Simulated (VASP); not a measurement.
WS2, 3 atoms in the cell. The cell holds a sheet with vacuum, 3 atoms: a = 3.131 Å, b = 3.131 Å, c = 30.080 Å, α = 90.00°, β = 90.00°, γ = 120.00°. 

```yaml
Program: VASP 6.6.1
Task: single point
Functional: PBEsol
Dispersion: D4
Potentials_or_basis: VASP PAW PBE potentials, release 64 (S, W_sv)
Cutoff: 400 eV
k_mesh: 12 × 12 × 1
Occupations: gaussian, width 0.03 eV
Spin: no spin polarisation
Dipole_correction: yes
Further_INCAR_settings: ALGO = Normal; EDIFF = 1e-06; NBANDS = 20; NELMDL = -8
```

Potentials or basis: VASP PAW PBE potentials, release 64 (S, W_sv).

Run with:

```bash
$ cat potpaw_PBE.64/S/POTCAR potpaw_PBE.64/W_sv/POTCAR > POTCAR
$ mpirun -np 1 vasp_std > vasp.out
```

Hardware: 1 thread of Intel(R) Xeon(R) Processor (Emerald Rapids), on a shared host.

Question: Estimate the wall time of this run.

Answer: It took 98 s on 1 thread of Intel(R) Xeon(R) Processor (Emerald Rapids), on a shared host, peak memory 0.28 GiB. Counts: scf iterations 27, k points 19.
